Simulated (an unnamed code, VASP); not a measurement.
## CdTe: VASP beside the unnamed code

```
Cd Te
1.0
     0.00000    3.25337    3.25337
     3.25337    0.00000    3.25337
     3.25337    3.25337    0.00000
Cd Te
1 1
Cartesian
  0.0000 0.0000 0.0000
  1.6267 1.6267 1.6267
```

Alike in both runs: task single point; functional HSE06; k mesh 4 × 4 × 4; occupations gaussian, width 0.02 eV; no spin polarisation.

|  | VASP | unnamed code |
| --- | --- | --- |
| version | VASP 6.6.1 | unnamed code |
| potentials or method | VASP PAW PBE potentials, release 64 (Cd, Te) | scalar-relativistic, plane waves, PAW |
| plane-wave cutoff (eV) | 520 | 420 |
| valence electrons in the cell | 18 | 36 |

```tsv
	VASP	unnamed code	unnamed code less VASP
gap on the k mesh at the Fermi level (eV)	1.52	1.61	+0.086
least direct gap on the mesh (eV)	1.52	1.61	+0.086
pressure (GPa)	1.3	1.3	+0.03
```

With one functional, cell and mesh, what is left measures potentials, basis and numerics. VASP's potentials hold 18 valence electrons a cell and the unnamed code's 36, so a difference there can come from the potentials and not from the codes. The unnamed code's warnings: stress exchange threshold loose, stress scf threshold loose.

Neither program's run includes spin-orbit coupling.

How long it took:

|  | VASP | unnamed code |
| --- | --- | --- |
| wall time | not given | 8.4 s |
| run on | 1 core | 4 threads |
| processor | Intel Xeon Platinum 8259CL (Skylake/Cascade Lake) | Intel Xeon Platinum 8375C (Ice Lake) |
| launch command | `mpirun -np 1 vasp_std > vasp.out` | `dft run input.yaml --threads 4 --pin off --max-ram 10240MiB --backend cpu --events-out ev --progress --plain --runs-dir out` |

Each run was timed once on a host shared with other jobs, which can slow it. A time includes anything else that the run computed. The unnamed code was a development build. These times show the scale of the cost.
